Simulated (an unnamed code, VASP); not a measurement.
**One calculation of SnTe, two programs**

```xyz
2
Lattice="0.0000 3.2863 3.2863 3.2863 0.0000 3.2863 3.2863 3.2863 0.0000" Properties=species:S:1:pos:R:3 pbc="T T T"
Sn   -0.0943    0.0000    0.0000
Te    3.3741    3.2863    3.2863
```

Change from the starting cell: mode 1 frozen in at -0.092 Å, equal normal strain along x, y and z +0.0250.

Alike in both runs: task single point; functional PBE; k mesh 10 × 10 × 10; occupations gaussian, width 0.03 eV; no spin polarisation.

|  | VASP | unnamed code |
| --- | --- | --- |
| version | VASP 6.6.1 | unnamed code |
| potentials or method | VASP PAW PBE potentials, release 64 (Sn_d, Te) | scalar-relativistic, plane waves, PAW |
| plane-wave cutoff (eV) | 520 | 420 |
| valence electrons in the cell | 20 | 30 |

The unnamed code gave:

* gap on the k mesh at the Fermi level (eV): 0.51
* least direct gap on the mesh (eV): 0.51
* pressure (GPa): -2.3
* traceless stress, the component that is largest in VASP (GPa): 0.40
* rms of the force components (eV/Å): 0.036

Estimate VASP's values.

gap on the k mesh at the Fermi level (eV): 0.51; least direct gap on the mesh (eV): 0.51; pressure (GPa): -2.3; traceless stress, the component that is largest in VASP (GPa): 0.41; rms of the force components (eV/Å): 0.034.

Atom by atom the forces differ by 0.002 eV/Å (rms over components). With one functional, cell and mesh, what is left measures potentials, basis and numerics. VASP's potentials hold 20 valence electrons a cell and the unnamed code's 30, so a difference there can come from the potentials and not from the codes.

Neither program's run includes spin-orbit coupling.

Cost of the runs:

- unnamed code: 21 s of wall time on 1 thread of an Arm Neoverse V1, started by `dft run input.yaml --threads 1 --pin off --max-ram 2048MiB --backend cpu --events-out ev --progress --plain --runs-dir out`.

Each time is that of a single run on a shared host, so it is rough. A run may also have computed things that aren't shown. The unnamed code was a development build.
